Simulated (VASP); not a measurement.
# Ge (P6_3/mmc) in VASP: relaxation of the atoms with PBEsol

Aim: the relaxation of the atoms of Ge with PBEsol.

Everything below comes from runs of VASP 6.6.1. Logs are shortened: lines on timing, memory, paths and dates and some standing lists are left out, and cuts for length are marked.

### 1 The cell of the first run

Symmetry: P6_3/mmc, No. 194, hexagonal system. Conventional cell: a = 3.981 Å, b = 3.981 Å, c = 6.554 Å, α = 90.00°, β = 90.00°, γ = 120.00°. Within 3.2 Å of Ge (site symmetry 3m) lie 4 Ge at 2.44 to 2.45 Å.

This isn't the form of Ge at room conditions, which is diamond.

### 2 Relaxation of the atoms, PBEsol (22.48 Å³/atom)

The input, INCAR:

```
SYSTEM = Ge
PREC = Accurate
ENCUT = 520
EDIFF = 1E-7
ISMEAR = -1
SIGMA = 0.1
LREAL = .False.
LASPH = .True.
NELM = 100
ALGO = Normal
ISIF = 2
LWAVE = .False.
LCHARG = .False.
GGA = PS
IBRION = 2
NSW = 100
EDIFFG = -0.002
```

The input, KPOINTS:

```
Automatic mesh
0
Gamma
  8 8 4
  0 0 0
```

The input, POSCAR:

```
Ge
1.0
    3.9806586256      0.0000000000      0.0000000000
   -1.9903293128      3.4473514936      0.0000000000
    0.0000000000      0.0000000000      6.5540101061
Ge
4
Direct
    0.6666666667      0.3333333333      0.0627458996
    0.3333333333      0.6666666667      0.5627458996
    0.6666666667      0.3333333333      0.4372541004
    0.3333333333      0.6666666667      0.9372541004
```

Potentials or basis: VASP PAW PBE potentials, release 64 (Ge_d).

Launch:

```
$ cat potpaw_PBE.64/Ge_d/POTCAR > POTCAR
$ mpirun -np 1 vasp_std > vasp.out
```

OUTCAR:

```text
SYSTEM = Ge
   PREC = Accurate
   ENCUT = 520
   EDIFF = 1E-7
   ISMEAR = -1
   LREAL = .False.
   LASPH = .True.
   NELM = 100
   ISIF = 2
   GGA = PS
   IBRION = 2
   NSW = 100
   EDIFFG = -0.002

 ion  position               nearest neighbor table
   1  0.667  0.333  0.063-   4 2.44   4 2.44   4 2.44   3 2.45
   2  0.333  0.667  0.563-   3 2.44   3 2.44   3 2.44   4 2.45
   3  0.667  0.333  0.437-   2 2.44   2 2.44   2 2.44   1 2.45
   4  0.333  0.667  0.937-   1 2.44   1 2.44   1 2.44   2 2.45

  LATTYP: Found a hexagonal cell.
 ALAT       =     3.9806586256
 C/A-ratio  =     1.6464637445

  Lattice vectors:

 A1 = (   3.9806586256,   0.0000000000,   0.0000000000)
 A2 = (  -1.9903293128,   3.4473514936,   0.0000000000)
 A3 = (   0.0000000000,   0.0000000000,   6.5540101061)

Analysis of symmetry for initial positions (statically):
=====================================================================
 Subroutine PRICEL returns:
 Original cell was already a primitive cell.

 Routine SETGRP: Setting up the symmetry group for a
 hexagonal supercell.

 Subroutine GETGRP returns: Found 24 space group operations
 (whereof 12 operations were pure point group operations)
 out of a pool of 24 trial point group operations.

The static configuration has the point symmetry D_3d.
 The point group associated with its full space group is D_6h.

Analysis of symmetry for dynamics (positions and initial velocities):
=====================================================================
 Subroutine PRICEL returns:
 Original cell was already a primitive cell.

 Routine SETGRP: Setting up the symmetry group for a
 hexagonal supercell.

 Subroutine GETGRP returns: Found 24 space group operations
 (whereof 12 operations were pure point group operations)
 out of a pool of 24 trial point group operations.

The dynamic configuration has the point symmetry D_3d.
 The point group associated with its full space group is D_6h.

 Subroutine INISYM returns: Found 24 space group operations
 (whereof 12 operations are pure point group operations),
 and found     1 'primitive' translations

----------------------------------------------------------------------------------------

                                     Primitive cell

  volume of cell :      89.9389

  direct lattice vectors                    reciprocal lattice vectors
     3.980658626  0.000000000  0.000000000     0.251214709  0.145038880  0.000000000
    -1.990329313  3.447351494  0.000000000     0.000000000  0.290077760  0.000000000
     0.000000000  0.000000000  6.554010106     0.000000000  0.000000000  0.152578343

  length of vectors
     3.980658626  3.980658626  6.554010106     0.290077760  0.290077760  0.152578343

  position of ions in fractional coordinates (direct lattice)
     0.666666667  0.333333333  0.062745900
     0.333333333  0.666666667  0.562745900
     0.666666667  0.333333333  0.437254100
     0.333333333  0.666666667  0.937254100

  ion indices of the primitive-cell ions
   primitive index   ion index
                 1           1
                 2           2
                 3           3
                 4           4

----------------------------------------------------------------------------------------

 KPOINTS: Automatic mesh

Automatic generation of k-mesh.
 Grid dimensions read from file:
 generate k-points for:    8    8    4

 Generating k-lattice:

  Cartesian coordinates                     Fractional coordinates (reciprocal lattice)
     0.031401839  0.018129860  0.000000000     0.125000000 -0.000000000  0.000000000
     0.000000000  0.036259720  0.000000000     0.000000000  0.125000000  0.000000000
     0.000000000  0.000000000  0.038144586     0.000000000  0.000000000  0.250000000

  Length of vectors
     0.036259720  0.036259720  0.038144586

  Shift w.r.t. Gamma in fractional coordinates (k-lattice)
     0.000000000  0.000000000  0.000000000

 Subroutine IBZKPT returns following result:
 ===========================================

 Found     30 irreducible k-points:

 Following reciprocal coordinates:
            Coordinates               Weight
  0.000000  0.000000  0.000000      1.000000
  0.125000  0.000000  0.000000      6.000000
  0.250000  0.000000  0.000000      6.000000
  0.375000  0.000000  0.000000      6.000000
  0.500000  0.000000  0.000000      3.000000
  0.125000  0.125000  0.000000      6.000000
[... 16 lines left out ...]
  0.250000  0.000000  0.500000      6.000000
  0.375000  0.000000  0.500000      6.000000
 [... further k-points ...]
   k-points           NKPTS =     30   k-points in BZ     NKDIM =     30   number of bands    NBANDS=     33
   number of dos      NEDOS =    301   number of ions     NIONS =      4
   total plane-waves  NPLWV =  45000
   dimension x,y,z NGX =    30 NGY =   30 NGZ =   50
   dimension x,y,z NGXF=    60 NGYF=   60 NGZF=  100
   ions per type =               4
   NGX,Y,Z   is equivalent  to a cutoff of  12.53, 12.53, 12.68 a.u.
   NGXF,Y,Z  is equivalent  to a cutoff of  25.06, 25.06, 25.37 a.u.
 SYSTEM =  Ge
   PREC   = accura    normal or accurate (medium, high low for compatibility)
   ISTART =      0    job   : 0-new  1-cont  2-samecut
   ICHARG =      2    charge: 1-file 2-atom 10-const
   ISPIN  =      1    spin polarized calculation?
   LNONCOLLINEAR =      F non collinear calculations
   LSORBIT =      F    spin-orbit coupling
   LASPH  =      T    aspherical Exc in radial PAW
   ENCUT  =  520.0 eV  38.22 Ry    6.18 a.u.   7.40  7.40 12.19*2*pi/ulx,y,z
   NELM   =    100;   NELMIN=  2; NELMDL= -5     # of ELM steps
   EDIFF  = 0.1E-06   stopping-criterion for ELM
   LREAL  =      F    real-space projection
   EDIFFG = -.2E-02   stopping-criterion for IOM
   NSW    =    100    number of steps for IOM
   IBRION =      2    ionic relax: 0-MD 1-quasi-New 2-CG
   NFREE  =      1    steps in history (QN), initial steepest desc. (CG)
   ISIF   =      2    stress and relaxation
   ISYM   =      2    0-nonsym 1-usesym 2-fastsym
   POTIM  = 0.5000    time-step for ionic-motion
   TEBEG  =    0.0;   TEEND  =   0.0 temperature during run
   PSTRESS=    0.0 pullay stress
   NELECT =      56.0000    total number of electrons
   NUPDOWN=      -1.0000    fix difference up-down
   EMIN   =  10.00;   EMAX   =-10.00  energy-range for DOS
   EFERMI =   0.00;   METHOD = LEGACY
   ISMEAR =    -1;   SIGMA  =   0.10  broadening in eV -4-tet -1-fermi 0-gaus
   EFERMI_NEDOS =   21; number of points for ismear=-14 and -15
   IALGO  =     38    algorithm
   IMIX   =      4    mixing-type and parameters
     AMIX     =   0.40;   BMIX     =  1.00
     AMIX_MAG =   1.60;   BMIX_MAG =  1.00
  volume/ion in A,a.u.               =      22.48       151.73
  Fermi-wavevector in a.u.,A,eV,Ry     =   1.397939  2.641722 26.588970  1.954234
  Thomas-Fermi vector in A             =   2.521146
   LORBIT       =      0    0 simple, 1 ext, 2 COOP (PROOUT), +10 PAW based schemes
   GGA     = PS    functional components
   LHFCALC =     F    Hartree Fock is set to
   AEXX    =    0.0000 exact exchange contribution
   IVDW    =     0    specifies the selected vdW correction
   LEPSILON=     F    determine dielectric tensor
   LRPA    =     F    only Hartree local field effects (RPA)
 conjugate gradient relaxation of ions
 non-spin polarized calculation
  energy-cutoff  :      520.00
  volume of cell :       89.94
 maximum number of plane-waves:      2472
 NGX is ok and might be reduce to    30

--------------------------------------- Ionic step        1  -------------------------------------------

 number of electron      56.0000052 magnetization

 Free energy of the ion-electron system (eV)
  ---------------------------------------------------
  ext. energy  EPLUGINS =         0.00000000
  ---------------------------------------------------
  free energy    TOTEN  =       -19.67621341 eV

  energy without entropy =      -19.66827539  energy(sigma->0) =      -19.67224440

------------------------ aborting loop because EDIFF is reached ----------------------------------------

  FORCE on cell =-STRESS in cart. coord.  units (eV):
  Direction    XX          YY          ZZ          XY          YZ          ZX
  --------------------------------------------------------------------------------------
  -------------------------------------------------------------------------------------
  Total        0.5332609      0.5332609      0.5427474      0.0000000     -0.0000000     -0.0000000
  in kB        9.4995438      9.4995438      9.6685358      0.0000000     -0.0000000     -0.0000000
  external PRESSURE =       9.5558745 kB  Pullay stress =       0.0000000 kB

 VOLUME and BASIS-vectors are now :
 -----------------------------------------------------------------------------
  energy-cutoff  :      520.00
  volume of cell :       89.94
      direct lattice vectors                 reciprocal lattice vectors
     3.980658626  0.000000000  0.000000000     0.251214709  0.145038880  0.000000000
    -1.990329313  3.447351494  0.000000000     0.000000000  0.290077760  0.000000000
     0.000000000  0.000000000  6.554010106     0.000000000  0.000000000  0.152578343

 POSITION                                       TOTAL-FORCE (eV/Angst)
 -----------------------------------------------------------------------------------
      1.99033      1.14912      0.41124        -0.000000      0.000000      0.003710
     -0.00000      2.29823      3.68824        -0.000000      0.000000      0.003710
      1.99033      1.14912      2.86577        -0.000000      0.000000     -0.003710
     -0.00000      2.29823      6.14277         0.000000     -0.000000     -0.003710
 -----------------------------------------------------------------------------------
    total drift:                               -0.000000      0.000000     -0.000000

  FREE ENERGIE OF THE ION-ELECTRON SYSTEM (eV)
  ---------------------------------------------------
  free  energy   TOTEN  =       -19.6762134075 eV

  energy  without entropy=      -19.6682753893  energy(sigma->0) =      -19.67224440

--------------------------------------- Ionic step        2  -------------------------------------------

 number of electron      56.0000051 magnetization

 Free energy of the ion-electron system (eV)
  ---------------------------------------------------
  ext. energy  EPLUGINS =         0.00000000
  ---------------------------------------------------
  free energy    TOTEN  =       -19.67621457 eV

  energy without entropy =      -19.66826968  energy(sigma->0) =      -19.67224213

 E-fermi :   5.0000     XC(G=0): -10.1561

 val. band max:        4.8531340904   @ k =   0.0000   0.0000   0.0000
 cond. band min:       5.0585071784   @ k =   0.0000   0.0000   0.2500
 fundamental gap:      0.2053730880
 Fermi energy:         4.9999934336

 k-point     1 :       0.0000    0.0000    0.0000
  band No.  band energies     occupation
      1     -19.8860      2.00000
      2     -19.8860      2.00000
      3     -19.8483      2.00000
      4     -19.8458      2.00000
      5     -19.8458      2.00000
      6     -19.8336      2.00000
[... 25 lines left out ...]
     32       7.2091      0.00000
     33       7.7427      0.00000

 k-point     2 :       0.1250    0.0000    0.0000
  band No.  band energies     occupation
      1     -19.8955      2.00000
      2     -19.8892      2.00000
      3     -19.8573      2.00000
      4     -19.8513      2.00000
      5     -19.8457      2.00000
      6     -19.8226      2.00000
[... 25 lines left out ...]
     32       7.7014      0.00000
     33       8.2113      0.00000
[... 754 lines left out ...]
     32       8.4978      0.00000
     33      10.1661      0.00000

 k-point    24 :       0.3750    0.0000    0.5000
  band No.  band energies     occupation
      1     -19.8826      2.00000
      2     -19.8826      2.00000
      3     -19.8809      2.00000
      4     -19.8809      2.00000
      5     -19.8279      2.00000
      6     -19.8279      2.00000
[... 25 lines left out ...]
     32       7.4910      0.00000
     33      10.9662      0.00000

 [... further k-points ...]
[... 5 lines left out ...]
  --------------------------------------------------------------------------------------
  -------------------------------------------------------------------------------------
  Total        0.5247501      0.5247501      0.5441438      0.0000000      0.0000000      0.0000000
  in kB        9.3479309      9.3479309      9.6934123      0.0000000      0.0000000      0.0000000
  external PRESSURE =       9.4630914 kB  Pullay stress =       0.0000000 kB

 VOLUME and BASIS-vectors are now :
 -----------------------------------------------------------------------------
  energy-cutoff  :      520.00
  volume of cell :       89.94
      direct lattice vectors                 reciprocal lattice vectors
     3.980658626  0.000000000  0.000000000     0.251214709  0.145038880  0.000000000
    -1.990329313  3.447351494  0.000000000     0.000000000  0.290077760  0.000000000
     0.000000000  0.000000000  6.554010106     0.000000000  0.000000000  0.152578343

 POSITION                                       TOTAL-FORCE (eV/Angst)
 -----------------------------------------------------------------------------------
      1.99033      1.14912      0.41142         0.000000      0.000000     -0.000797
     -0.00000      2.29823      3.68842         0.000000     -0.000000     -0.000797
      1.99033      1.14912      2.86559        -0.000000      0.000000      0.000797
     -0.00000      2.29823      6.14259        -0.000000      0.000000      0.000797
 -----------------------------------------------------------------------------------
    total drift:                               -0.000000      0.000000     -0.000000

  FREE ENERGIE OF THE ION-ELECTRON SYSTEM (eV)
  ---------------------------------------------------
  free  energy   TOTEN  =       -19.6762145669 eV

  energy  without entropy=      -19.6682696834  energy(sigma->0) =      -19.67224213

 reached required accuracy - stopping structural energy minimisation
```

It took 86 s on 1 thread of AMD EPYC 7R13 (Zen 3), shared host; peak memory 0.2 GiB.

What came out:

```
Free energy               : -19.6762 eV
Energy gained by relaxing : 0.0 meV/atom
Ionic steps               : 2
Pressure after relaxing   : 0.9 GPa
Band gap on the k mesh    : zero (bands 28 and 29 overlap by 0.03 eV)
```

Final structure:
```
Ge
1.0
     3.98066    0.00000    0.00000
    -1.99033    3.44735    0.00000
     0.00000    0.00000    6.55401
Ge
4
Direct
  0.66667 0.33333 0.06277
  0.33333 0.66667 0.56277
  0.66667 0.33333 0.43723
  0.33333 0.66667 0.93723
```

Levels at points of the mesh, in eV from the Fermi level:
```csv
k point,band 24,band 25,band 26,band 27,band 28,band 29,band 30,band 31,band 32,band 33
"(0.00, 0.00, 0.00)",-1.54,-1.54,-0.17,-0.15,0.09,0.10,0.10,2.21,2.21,2.74
"(0.50, 0.00, 0.00)",-6.81,-4.71,-3.16,-2.92,-1.49,0.41,1.64,3.48,3.66,4.35
"(0.00, 0.00, 0.50)",-4.86,-0.90,-0.90,-0.90,-0.90,0.65,0.65,3.33,3.33,3.33
"(0.50, 0.00, 0.50)",-7.97,-2.61,-2.61,-2.49,-2.49,0.46,0.46,2.03,2.03,6.12
```

Caveat: semilocal functionals underestimate gaps, and a narrow one can read as zero; the PAW data sets were made with another functional, which shifts forces and pressure a little.

The gap in the log of VASP goes by the Fermi energy; the results here count the filled bands.